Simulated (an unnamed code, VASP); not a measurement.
## TiO2 in VASP and in the unnamed code

```
Ti O
1.0
     2.87800    0.00000    0.00000
    -1.43900    2.49242    0.00000
     0.00000    0.00000   32.00000
Ti O
1 2
Direct
  0.00000 0.00000 0.50000
  0.33333 0.66667 0.53225
  0.66667 0.33333 0.46775
```

Alike in both runs: task single point; functional PBE; dispersion D3(BJ); k mesh 9 × 9 × 1; occupations gaussian, width 0.02 eV; no spin polarisation.

|  | VASP | unnamed code |
| --- | --- | --- |
| version | VASP 6.6.1 | unnamed code |
| potentials or method | VASP PAW PBE potentials, release 64 (Ti_sv, O) | scalar-relativistic, plane waves, PAW |
| plane-wave cutoff (eV) | 520 | 420 |
| valence electrons in the cell | 24 | 24 |

|  | VASP | unnamed code | unnamed code less VASP |
| --- | --- | --- | --- |
| gap on the k mesh at the Fermi level (eV) | 2.90 | 2.91 | +0.011 |
| least direct gap on the mesh (eV) | 2.96 | 2.98 | +0.017 |
| rms of the force components (eV/Å) | 0.187 | 0.218 | +0.0315 |

Atom by atom the forces differ by 0.031 eV/Å (rms over components).

How long it took:

|  | VASP | unnamed code |
| --- | --- | --- |
| wall time | not given | 2.1 s |
| run on | 1 core | 1 thread |
| processor | Intel Xeon (Emerald Rapids) | Intel Xeon 6975P-C (Granite Rapids) |
| launch command | `mpirun -np 1 vasp_std > vasp.out` | `dft run input.yaml --threads 1 --pin off --max-ram 3072MiB --backend cpu --events-out ev --progress --plain --runs-dir out` |

Each run was timed once on a shared host, so it is rough. A run may also have computed things that aren't shown. The unnamed code was a development build. These times show the scale of the cost.
